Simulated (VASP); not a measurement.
ZrSe2:

```
Zr Se
1.0
     3.79800    0.00000    0.00000
    -1.89900    3.28916    0.00000
     0.00000    0.00000    6.19200
Zr Se
1 2
Direct
  0.00000 0.00000 0.00000
  0.33333 0.66667 0.25000
  0.66667 0.33333 0.75000
```

| Quantity | Value |
| --- | --- |
| Program | VASP 6.6.1 |
| Task | relaxation of cell and atoms |
| Functional | r2SCAN |
| Potentials or basis | VASP PAW PBE potentials, release 64 (Zr_sv, Se) |
| Cutoff | 550 eV |
| k mesh | 12 × 12 × 6 |
| Occupations | fermi-dirac, width 0.1 eV |
| Spin | no spin polarisation |

At the start: pressure 1.4 GPa; volume 25.78 Å³/atom.

Problem. Where does the relaxation end?

Solution. Over 14 steps the energy falls by 3.6 meV/atom and the volume is 26.87 Å³/atom (+4.2 %); space group P-3m1 (No. 164, to 0.1 Å) before and after.

The path:
| step | energy change (eV) | largest force (eV/Å) | pressure (GPa) | volume (Å³) |
| --- | --- | --- | --- | --- |
| 1 | 0.0000 | 0.1605 | 1.43 | 77.35 |
| 2 | 0.0020 | 0.2999 | -1.56 | 79.96 |
| 3 | -0.0061 | 0.0579 | -0.01 | 78.55 |
| 4 | -0.0070 | 0.0633 | 0.02 | 78.63 |
| 5 | -0.0082 | 0.0813 | 0.11 | 78.89 |
| 6 | -0.0091 | 0.0653 | 0.09 | 79.15 |
| 7 | -0.0106 | 0.0174 | 0.05 | 79.94 |
| 8 | -0.0096 | 0.0758 | 0.00 | 81.52 |
| 9 | -0.0108 | 0.0161 | 0.04 | 80.45 |
| 10 | -0.0109 | 0.0185 | -0.14 | 80.77 |
| 11 | -0.0109 | 0.0037 | -0.07 | 80.64 |
| 12 | -0.0109 | 0.0056 | 0.07 | 80.59 |
| 13 | -0.0109 | 0.0016 | 0.01 | 80.61 |
| 14 | -0.0109 | 0.0014 | 0.01 | 80.61 |

Final structure:
```
CELL_PARAMETERS angstrom
3.80944 0.00000 0.00000
-1.90472 3.29907 0.00000
0.00000 0.00000 6.41397
ATOMIC_POSITIONS crystal
Zr 0.00000 0.00000 0.00000
Se 0.33333 0.66667 0.24364
Se 0.66667 0.33333 0.75636
```

Caveat: the PAW data sets were made with another functional, which shifts forces and pressure a little.

Timing: the r2SCAN cell relaxation behind this (3 atoms in its input) took 2 h of wall time on one MPI rank of virtual AMD Turin. Launch command: `mpirun -np 1 vasp_std > vasp.out`. The host was shared with other jobs.
